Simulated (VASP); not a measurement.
# AlAs4 (P-4m2) in VASP: relaxation of cell and atoms with PBE

Aim: the relaxation of cell and atoms of AlAs4 with PBE.

Program: VASP 6.6.1. These are calculated values, not measurements. Logs are shortened: lines on timing, memory, paths and dates and some standing lists are left out, and cuts for length are marked.

## (1) The cell of the first run

Symmetry: P-4m2, No. 115, tetragonal system. The conventional cell has a = 4.672 Å, b = 4.672 Å, c = 5.171 Å, α = 90.00°, β = 90.00°, γ = 90.00°. Within 3.4 Å of Al (site symmetry -4m2) lie 6 As at 2.59 to 2.89 Å. Within 3.3 Å of As (site symmetry 2mm) lie 4 As at 2.50 Å and 2 Al at 2.89 Å. As (site symmetry -4m2) has 8 As at 2.50 to 3.30 Å within 3.4 Å. As (site symmetry -4m2) has 8 As at 2.50 to 3.30 Å and 2 Al at 2.59 Å within 3.4 Å.

The cell was generated, and may not be a known phase.

## (2) Relaxation of cell and atoms, PBE

INCAR

```
SYSTEM = AlAs4
PREC = Accurate
ENCUT = 500
EDIFF = 1E-7
ISMEAR = 0
SIGMA = 0.2
LREAL = .False.
LASPH = .True.
NELM = 120
ALGO = Normal
ISIF = 3
LWAVE = .False.
LCHARG = .False.
GGA = PE
IBRION = 2
NSW = 36
EDIFFG = -0.08
GGA_COMPAT = .False.
NELMIN = 4
```

KPOINTS

```
Automatic mesh
0
Gamma
  4 4 3
  0 0 0
```

POSCAR

```
AlAs4
1.0
    4.6719594100      0.0000000000      0.0000000000
    0.0000000000      4.6719594100      0.0000000000
    0.0000000000      0.0000000000      5.1712680700
Al As
1 4
Direct
    0.0000000000      0.0000000000      0.5000000000
    0.0000000000      0.5000000000      0.8293687700
    0.5000000000      0.0000000000      0.1706312300
    0.5000000000      0.5000000000      0.0000000000
    0.0000000000      0.0000000000      0.0000000000
```

Potentials or basis: VASP PAW PBE potentials, release 64 (Al, As).

The run is started by

```sh
$ cat potpaw_PBE.64/Al/POTCAR potpaw_PBE.64/As/POTCAR > POTCAR
$ mpirun -np 1 vasp_std > vasp.out
```

OUTCAR:

```text
SYSTEM = AlAs4
   PREC = Accurate
   ENCUT = 500
   EDIFF = 1E-7
   ISMEAR = 0
   LREAL = .False.
   LASPH = .True.
   NELM = 120
   ISIF = 3
   GGA = PE
   IBRION = 2
   NSW = 36
   EDIFFG = -0.08
   NELMIN = 4

 ion  position               nearest neighbor table
   1  0.000  0.000  0.500-   5 2.59   5 2.59   2 2.89   3 2.89   2 2.89   3 2.89
   2  0.000  0.500  0.829-   4 2.50   5 2.50   5 2.50   4 2.50   1 2.89   1 2.89
   3  0.500  0.000  0.171-   4 2.50   5 2.50   4 2.50   5 2.50   1 2.89   1 2.89
   4  0.500  0.500  0.000-   2 2.50   3 2.50   3 2.50   2 2.50
   5  0.000  0.000  0.000-   2 2.50   3 2.50   2 2.50   3 2.50   1 2.59   1 2.59

  LATTYP: Found a simple tetragonal cell.
 ALAT       =     4.6719594100
 C/A-ratio  =     1.1068735013

  Lattice vectors:

 A1 = (   4.6719594100,   0.0000000000,   0.0000000000)
 A2 = (   0.0000000000,   4.6719594100,   0.0000000000)
 A3 = (   0.0000000000,   0.0000000000,   5.1712680700)

Analysis of symmetry for initial positions (statically):
=====================================================================
 Subroutine PRICEL returns:
 Original cell was already a primitive cell.

 Routine SETGRP: Setting up the symmetry group for a
 simple tetragonal supercell.

 Subroutine GETGRP returns: Found  8 space group operations
 (whereof  8 operations were pure point group operations)
 out of a pool of 16 trial point group operations.

The static configuration has the point symmetry D_2d.

Analysis of symmetry for dynamics (positions and initial velocities):
=====================================================================
 Subroutine PRICEL returns:
 Original cell was already a primitive cell.

 Routine SETGRP: Setting up the symmetry group for a
 simple tetragonal supercell.

 Subroutine GETGRP returns: Found  8 space group operations
 (whereof  8 operations were pure point group operations)
 out of a pool of 16 trial point group operations.

The dynamic configuration has the point symmetry D_2d.

 Subroutine INISYM returns: Found  8 space group operations
 (whereof  8 operations are pure point group operations),
 and found     1 'primitive' translations

----------------------------------------------------------------------------------------

                                     Primitive cell

  volume of cell :     112.8743

  direct lattice vectors                    reciprocal lattice vectors
     4.671959410  0.000000000  0.000000000     0.214042955  0.000000000  0.000000000
     0.000000000  4.671959410  0.000000000     0.000000000  0.214042955  0.000000000
     0.000000000  0.000000000  5.171268070     0.000000000  0.000000000  0.193376167

  length of vectors
     4.671959410  4.671959410  5.171268070     0.214042955  0.214042955  0.193376167

  position of ions in fractional coordinates (direct lattice)
     0.000000000  0.000000000  0.500000000
     0.000000000  0.500000000  0.829368770
     0.500000000  0.000000000  0.170631230
     0.500000000  0.500000000  0.000000000
     0.000000000  0.000000000  0.000000000

  ion indices of the primitive-cell ions
   primitive index   ion index
                 1           1
                 2           2
                 3           3
                 4           4
                 5           5

----------------------------------------------------------------------------------------

 KPOINTS: Automatic mesh

Automatic generation of k-mesh.
 Grid dimensions read from file:
 generate k-points for:    4    4    3

 Generating k-lattice:

  Cartesian coordinates                     Fractional coordinates (reciprocal lattice)
     0.053510739  0.000000000  0.000000000     0.250000000  0.000000000  0.000000000
     0.000000000  0.053510739  0.000000000     0.000000000  0.250000000  0.000000000
     0.000000000  0.000000000  0.064458722     0.000000000  0.000000000  0.333333333

  Length of vectors
     0.053510739  0.053510739  0.064458722

  Shift w.r.t. Gamma in fractional coordinates (k-lattice)
     0.000000000  0.000000000  0.000000000

 Subroutine IBZKPT returns following result:
 ===========================================

 Found     12 irreducible k-points:

 Following reciprocal coordinates:
            Coordinates               Weight
  0.000000  0.000000  0.000000      1.000000
  0.250000  0.000000  0.000000      4.000000
  0.500000  0.000000  0.000000      2.000000
  0.250000  0.250000  0.000000      4.000000
  0.500000  0.250000  0.000000      4.000000
  0.500000  0.500000  0.000000      1.000000
  0.000000  0.000000  0.333333      2.000000
  0.250000  0.000000  0.333333      8.000000
  0.500000  0.000000  0.333333      4.000000
  0.250000  0.250000  0.333333      8.000000
  0.500000  0.250000  0.333333      8.000000
  0.500000  0.500000  0.333333      2.000000
   k-points           NKPTS =     12   k-points in BZ     NKDIM =     12   number of bands    NBANDS=     15
   number of dos      NEDOS =    301   number of ions     NIONS =      5
   total plane-waves  NPLWV =  51840
   dimension x,y,z NGX =    36 NGY =   36 NGZ =   40
   dimension x,y,z NGXF=    72 NGYF=   72 NGZF=   80
   ions per type =               1   4
   NGX,Y,Z   is equivalent  to a cutoff of  12.81, 12.81, 12.86 a.u.
   NGXF,Y,Z  is equivalent  to a cutoff of  25.62, 25.62, 25.72 a.u.
 SYSTEM =  AlAs4
   PREC   = accura    normal or accurate (medium, high low for compatibility)
   ISTART =      0    job   : 0-new  1-cont  2-samecut
   ICHARG =      2    charge: 1-file 2-atom 10-const
   ISPIN  =      1    spin polarized calculation?
   LNONCOLLINEAR =      F non collinear calculations
   LSORBIT =      F    spin-orbit coupling
   LASPH  =      T    aspherical Exc in radial PAW
   ENCUT  =  500.0 eV  36.75 Ry    6.06 a.u.   8.52  8.52  9.43*2*pi/ulx,y,z
   NELM   =    120;   NELMIN=  4; NELMDL= -5     # of ELM steps
   EDIFF  = 0.1E-06   stopping-criterion for ELM
   LREAL  =      F    real-space projection
   EDIFFG = -.8E-01   stopping-criterion for IOM
   NSW    =     36    number of steps for IOM
   IBRION =      2    ionic relax: 0-MD 1-quasi-New 2-CG
   NFREE  =      1    steps in history (QN), initial steepest desc. (CG)
   ISIF   =      3    stress and relaxation
   ISYM   =      2    0-nonsym 1-usesym 2-fastsym
   POTIM  = 0.5000    time-step for ionic-motion
   TEBEG  =    0.0;   TEEND  =   0.0 temperature during run
   PSTRESS=    0.0 pullay stress
   NELECT =      23.0000    total number of electrons
   NUPDOWN=      -1.0000    fix difference up-down
   EMIN   =  10.00;   EMAX   =-10.00  energy-range for DOS
   EFERMI =   0.00;   METHOD = LEGACY
   ISMEAR =     0;   SIGMA  =   0.20  broadening in eV -4-tet -1-fermi 0-gaus
   EFERMI_NEDOS =   21; number of points for ismear=-14 and -15
   IALGO  =     38    algorithm
   IMIX   =      4    mixing-type and parameters
     AMIX     =   0.40;   BMIX     =  1.00
     AMIX_MAG =   1.60;   BMIX_MAG =  1.00
  volume/ion in A,a.u.               =      22.57       152.34
  Fermi-wavevector in a.u.,A,eV,Ry     =   0.963354  1.820474 12.626889  0.928050
  Thomas-Fermi vector in A             =   2.092892
   LORBIT       =      0    0 simple, 1 ext, 2 COOP (PROOUT), +10 PAW based schemes
   GGA     = PE    functional components
   LHFCALC =     F    Hartree Fock is set to
   AEXX    =    0.0000 exact exchange contribution
   IVDW    =     0    specifies the selected vdW correction
   LEPSILON=     F    determine dielectric tensor
   LRPA    =     F    only Hartree local field effects (RPA)
 conjugate gradient relaxation of ions
 non-spin polarized calculation
 Gauss-broadening in eV      SIGMA  =   0.20
  energy-cutoff  :      500.00
  volume of cell :      112.87
 maximum number of plane-waves:      2899
 NGX is ok and might be reduce to    36

--------------------------------------- Ionic step        1  -------------------------------------------

 number of electron      22.9999995 magnetization

 Free energy of the ion-electron system (eV)
  ---------------------------------------------------
  ext. energy  EPLUGINS =         0.00000000
  ---------------------------------------------------
  free energy    TOTEN  =       -19.79407463 eV

  energy without entropy =      -19.73636864  energy(sigma->0) =      -19.76522164

------------------------ aborting loop because EDIFF is reached ----------------------------------------

  FORCE on cell =-STRESS in cart. coord.  units (eV):
  Direction    XX          YY          ZZ          XY          YZ          ZX
  --------------------------------------------------------------------------------------
  -------------------------------------------------------------------------------------
  Total        9.6822012      9.6822012      7.5365360      0.0000000      0.0000000     -0.0000000
  in kB      137.4325214    137.4325214    106.9762049      0.0000000      0.0000000     -0.0000000
  external PRESSURE =     127.2804159 kB  Pullay stress =       0.0000000 kB
[... 98 lines left out ...]
  FREE ENERGIE OF THE ION-ELECTRON SYSTEM (eV)
  ---------------------------------------------------
  free  energy   TOTEN  =       -20.6294594669 eV

  energy  without entropy=      -20.5785783036  energy(sigma->0) =      -20.60401889

[... ionic steps 4 to 12 ...]

--------------------------------------- Ionic step       13  -------------------------------------------

 number of electron      23.0000005 magnetization

------------------------ aborting loop because EDIFF is reached ----------------------------------------

  FORCE on cell =-STRESS in cart. coord.  units (eV):
  Direction    XX          YY          ZZ          XY          YZ          ZX
  --------------------------------------------------------------------------------------
  -------------------------------------------------------------------------------------
  Total       -0.1793857     -0.1793857      0.6515949      0.0000000      0.0000000      0.0000000
  in kB       -2.3421111     -2.3421111      8.5074117      0.0000000      0.0000000      0.0000000
  external PRESSURE =       1.2743965 kB  Pullay stress =       0.0000000 kB
[... 63 lines left out ...]
  energy  without entropy=      -20.7534538540  energy(sigma->0) =      -20.79091543

--------------------------------------- Ionic step       15  -------------------------------------------

 number of electron      23.0000004 magnetization

 Free energy of the ion-electron system (eV)
  ---------------------------------------------------
  ext. energy  EPLUGINS =         0.00000000
  ---------------------------------------------------
  free energy    TOTEN  =       -20.83173105 eV

  energy without entropy =      -20.75663433  energy(sigma->0) =      -20.79418269

 E-fermi :   4.1215     XC(G=0):  -9.1119

 val. band max:        4.0147631882   @ k =   0.2500   0.2500   0.3333
 cond. band min:       4.1458192845   @ k =   0.2500   0.0000   0.3333
 fundamental gap:      0.1310560963
 Fermi energy:         4.1215305323

 k-point     1 :       0.0000    0.0000    0.0000
  band No.  band energies     occupation
      1      -9.8488      2.00000
      2      -6.7313      2.00000
      3      -5.9107      2.00000
      4      -3.7798      2.00000
      5      -1.4016      2.00000
      6      -1.4016      2.00000
      7       0.6780      2.00000
      8       0.8105      2.00000
      9       1.5377      2.00000
     10       1.5377      2.00000
     11       3.0578      2.00000
     12       3.2520      2.00000
     13       5.2909      0.00000
     14       5.2909      0.00000
     15       6.1714      0.00000
[... 228 lines left out ...]
  FREE ENERGIE OF THE ION-ELECTRON SYSTEM (eV)
  ---------------------------------------------------
  free  energy   TOTEN  =       -20.8317310451 eV

  energy  without entropy=      -20.7566343318  energy(sigma->0) =      -20.79418269

 reached required accuracy - stopping structural energy minimisation
```

Run time: 3.4 min. Hardware: 1 thread of Intel Xeon 8481C, shared host; peak memory 0.23 GiB.

What came out:

```
Free energy                           : -20.8317 eV
Relaxed volume                        : 24.50 Å³/atom
Relaxed cell                          : a = 4.847 Å, b = 4.847 Å, c = 5.215 Å, α = 90.00°, β = 90.00°, γ = 90.00°
Space group after relaxing (to 0.1 Å) : P-4m2 (No. 115)
Energy gained by relaxing             : 207.5 meV/atom
Ionic steps                           : 15
Pressure after relaxing               : 0.2 GPa
Largest force after relaxing          : 0.020 eV/Å
Band gap on the k mesh                : zero (an odd number of electrons rules out a gap without spin polarisation)
```

Forces on the atoms (eV/Å):
```
Al   0.000  0.000  0.000
As   0.000  0.000 -0.020
As   0.000  0.000  0.020
As   0.000  0.000  0.000
As   0.000  0.000  0.000
```

Step by step:
```
step  energy change (eV)  largest force (eV/Å)  pressure (GPa)  volume (Å³)
   1              0.0000                1.9300           12.73       112.87
   2             -0.6817                0.1989           -4.06       144.76
   3             -0.8354                0.6124           -0.47       133.58
   4             -0.8844                0.5241           -0.38       133.00
   5             -0.9349                0.2665           -0.15       131.80
   6             -0.9366                0.2130           -0.08       131.52
   7             -0.9563                0.1691           -0.31       130.93
   8             -0.9983                0.1242           -0.97       129.07
   9             -0.9698                0.1295           -1.70       125.11
  10             -1.0097                0.0861           -1.22       127.90
  11             -1.0217                0.0928           -0.80       126.18
  12             -1.0316                0.0972            0.05       123.01
  13             -1.0317                0.0971            0.13       122.71
  14             -1.0343                0.0778            0.14       122.67
  15             -1.0377                0.0200            0.16       122.52
```

Final structure:
```xyz
5
Lattice="4.8472 0.0000 0.0000 0.0000 4.8472 0.0000 0.0000 0.0000 5.2148" Properties=species:S:1:pos:R:3 pbc="T T T"
Al    0.0000    0.0000    2.6074
As    0.0000    2.4236    3.9456
As    2.4236    0.0000    1.2692
As    2.4236    2.4236    5.2148
As    0.0000    0.0000    5.2148
```

Levels at points of the mesh, in eV from the Fermi level:
| k point | band 9 | band 10 | band 11 | band 12 | band 13 | band 14 | band 15 |
| --- | --- | --- | --- | --- | --- | --- | --- |
| (0.00, 0.00, 0.00) | -2.58 | -2.58 | -1.06 | -0.87 | 1.17 | 1.17 | 2.05 |
| (0.50, 0.00, 0.00) | -3.07 | -2.66 | -0.67 | 0.88 | 1.23 | 2.18 | 2.47 |
| (0.50, 0.50, 0.00) | -3.28 | -0.35 | -0.35 | -0.33 | 1.03 | 1.03 | 2.02 |

Caveat: the k points lie up to 0.40 Å⁻¹ apart in the final cell, too coarse for converged energies and pressures of a metal; an odd number of electrons without spin polarisation forces a metal; a magnetic or distorted state may lie lower.

The gap in the log of VASP goes by the Fermi energy; the results here count the filled bands.